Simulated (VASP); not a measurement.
Here is a VASP 6.6.1 calculation.

INCAR

```
SYSTEM = Ag
PREC = Accurate ; ENCUT = 520
EDIFF = 1E-6 ; ISMEAR = 1
SIGMA = 0.1 ; LREAL = .FALSE.
LASPH = .TRUE. ; NELM = 100
ALGO = Normal ; ISIF = 2
LWAVE = .FALSE. ; LCHARG = .FALSE.
GGA = RP ; IVDW = 12
IBRION = 2 ; NSW = 80
EDIFFG = -0.01 ; KPAR = 4
```

File KPOINTS:

```
regular mesh
0
G
  10 10 6
  0 0 0
```

File POSCAR:

```
Ag
1.0
    2.9300000000      0.0000000000      0.0000000000
   -1.4650000000      2.5374544331      0.0000000000
    0.0000000000      0.0000000000      4.7900000000
Ag
2
Direct
    0.6672780000      0.3390725000      0.7482700000
    0.3327220000      0.6609275000      0.2517300000
```

Potentials or basis: VASP PAW PBE potentials, release 64 (Ag).

Command:

```console
$ cat potpaw_PBE.64/Ag/POTCAR > POTCAR
$ mpirun -np 4 vasp_std > vasp.out
```

Question: Estimate the band gap on the k mesh.

Answer: Zero (bands 11 and 12 overlap by 6.46 eV).

Question: Estimate the dispersion energy per atom.

Answer: -2.800 eV.

Final structure:
```cif
data_structure
_symmetry_space_group_name_H-M 'P 1'
_symmetry_Int_Tables_number 1
_cell_length_a 2.9300
_cell_length_b 2.9300
_cell_length_c 4.7900
_cell_angle_alpha 90.000
_cell_angle_beta 90.000
_cell_angle_gamma 120.000
_cell_volume 35.61
loop_
_atom_site_label
_atom_site_type_symbol
_atom_site_fract_x
_atom_site_fract_y
_atom_site_fract_z
_atom_site_occupancy
Ag1 Ag 0.66685 0.33334 0.74998 1
Ag2 Ag 0.33315 0.66666 0.25002 1
```

Caveat: the cell differs from its parent crystal (atoms moved at random).

Timing: the RPBE+D3(BJ) relaxation behind this (2 atoms in its input) took 1.8 min on 4 MPI ranks of virtual AMD Turin. The host was shared with other jobs, which can slow a run.
